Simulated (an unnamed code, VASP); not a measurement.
## TaN in VASP and in the unnamed code

Contents of INCAR:

```
SYSTEM = TaN
PREC = Accurate
ENCUT = 520
EDIFF = 1E-7
ISMEAR = -1
SIGMA = 0.08
LREAL = .False.
LASPH = .True.
NELM = 80
ALGO = Normal
ISIF = 2
LWAVE = .False.
LCHARG = .False.
LDIPOL = .True.
IDIPOL = 3
DIPOL = 0.5 0.5 0.500
GGA = PE
NBANDS = 42
```

Contents of KPOINTS:

```
Automatic mesh
0
Gamma
  13 13 1
  0 0 0
```

File POSCAR:

```
TaN
1.0
    3.1233934549      0.0000000000      0.0000000000
    0.0000000000      3.1233934549      0.0000000000
    0.0000000000      0.0000000000     22.6257000000
Ta N
4 4
Direct
    0.0000000000      0.0000000000      0.3596835793
    0.5000000000      0.5000000000      0.4455265310
    0.0000000000      0.0000000000      0.5544734688
    0.5000000000      0.5000000000      0.6403164202
    0.5000000000      0.5000000000      0.3432136011
    0.0000000000      0.0000000000      0.4542031036
    0.5000000000      0.5000000000      0.5457968962
    0.0000000000      0.0000000000      0.6567863988
```

Input for the unnamed code:

```yaml
crystal:
  lattice:
    - [3.1233934549, 0.0, 0.0]
    - [0.0, 3.1233934549, 0.0]
    - [0.0, 0.0, 22.6257]
  atoms:
    - { symbol: Ta, position: [0.0, 0.0, 0.3596835793] }
    - { symbol: "N", position: [0.5, 0.5, 0.3432136011] }
    - { symbol: Ta, position: [0.5, 0.5, 0.445526531] }
    - { symbol: "N", position: [0.0, 0.0, 0.4542031036] }
    - { symbol: Ta, position: [0.0, 0.0, 0.5544734688] }
    - { symbol: "N", position: [0.5, 0.5, 0.5457968962] }
    - { symbol: Ta, position: [0.5, 0.5, 0.6403164202] }
    - { symbol: "N", position: [0.0, 0.0, 0.6567863988] }
kpoints:
  mp_grid: { grid: [13, 13, 1] }
scf:
  occupations: { method: fermi_dirac, width: 0.08 }
hamiltonian:
  xc: pbe
  pseudopotentials: { kind: nc }
output:
  forces: true
  stress: true
  eigenvalues: true
efield:
  axis: 3
  amplitude: 0
  dipole_correction: true
```

Alike in both runs: task single point; functional PBE; k mesh 13 × 13 × 1; occupations fermi-dirac, width 0.08 eV; no spin polarisation.

```csv
,VASP,unnamed code
version,VASP 6.6.1,unnamed code
potentials or method,"VASP PAW PBE potentials, release 64 (Ta_pv, N)",scalar-relativistic
plane-wave cutoff (eV),520,1240
valence electrons in the cell,64,128
```

```csv
,VASP,unnamed code,unnamed code less VASP
rms of the force components (eV/Å),0.012,0.011,-0.0002
```

With one functional, cell and mesh, what is left measures potentials, basis and numerics. VASP's potentials hold 64 valence electrons a cell and the unnamed code's 128, so a difference there can come from the potentials and not from the codes.

Spin-orbit coupling is off throughout.

How long it took:

|  | VASP | unnamed code |
| --- | --- | --- |
| wall time | not given | 94 s |
| run on | 1 core | 3 threads |
| processor | Intel Xeon Platinum 8375C (Ice Lake) | Arm Neoverse V1 |
| launch command | `mpirun -np 1 vasp_std > vasp.out` | `dft run input.yaml --threads 3 --pin off --max-ram 8192MiB --backend cpu --events-out ev --progress --plain --runs-dir out` |

Each time is that of a single run on a shared host, so it is rough. A run may also have computed things that aren't shown. The unnamed code was a development build. These times show the scale of the cost.
